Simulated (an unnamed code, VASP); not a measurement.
Two plane-wave programs on NaLi3S2

```
Li S Na
1.0
     7.42985    0.07712    0.08327
     0.07712    7.65079    0.04525
     0.08327    0.04525    7.35553
Li S Na
12 8 4
Direct
  0.97082 0.03364 0.38196
  0.22831 0.74484 0.45091
  0.52756 0.00152 0.06095
  0.71562 0.68146 0.43039
  0.89841 0.36440 0.86877
  0.25734 0.06783 0.70956
  0.31092 0.43288 0.66916
  0.24121 0.44359 0.30629
  0.64323 0.97635 0.47288
  0.00352 0.32432 0.43747
  0.63947 0.22558 0.75069
  0.15017 0.10867 0.05064
  0.00296 0.53388 0.60386
  0.35121 0.82786 0.17122
  0.54393 0.80440 0.65484
  0.98311 0.07913 0.68826
  0.99762 0.37876 0.14722
  0.41171 0.31609 0.95479
  0.80898 0.92232 0.14382
  0.58104 0.37049 0.46763
  0.86822 0.79978 0.78108
  0.16624 0.64433 0.94962
  0.55961 0.69215 0.96024
  0.68776 0.25762 0.14108
```

Alike in both runs: task single point; functional PBE; dispersion D3(BJ); k mesh 3 × 3 × 3; occupations fermi-dirac, width 0.1551 eV; no spin polarisation.

|  | VASP | unnamed code |
| --- | --- | --- |
| version | VASP 6.6.1 | unnamed code |
| potentials or method | VASP PAW PBE potentials, release 64 (Li_sv, S, Na_pv) | scalar-relativistic, plane waves, PAW |
| plane-wave cutoff (eV) | 520 | 420 |
| valence electrons in the cell | 112 | 120 |

The unnamed code gave:

| Property | Result |
| --- | --- |
| gap on the k mesh at the Fermi level (eV) | 1.91 |
| least direct gap on the mesh (eV) | 1.91 |
| rms of the force components (eV/Å) | 0.868 |

Problem. What did VASP give for the same quantities?

Solution. gap on the k mesh at the Fermi level (eV): 1.92; least direct gap on the mesh (eV): 1.92; rms of the force components (eV/Å): 0.881.

Atom by atom the forces differ by 0.017 eV/Å (rms over components). VASP's potentials hold 112 valence electrons a cell and the unnamed code's 120, so a difference there can come from the potentials and not from the codes.

Noted on VASP's run: the cutoff is under 1.25 times that of the potentials, so the pressure is a little rough.

Run times:

- unnamed code: 74 s of wall time on 2 threads of an Arm Neoverse N1, started by `dft run input.yaml --threads 2 --pin off --max-ram 5120MiB --backend cpu --events-out ev --progress --plain --runs-dir out`.

Each time is that of a single run on a host shared with other jobs, which can slow it. A time includes anything else that the run computed. The unnamed code was a development build.
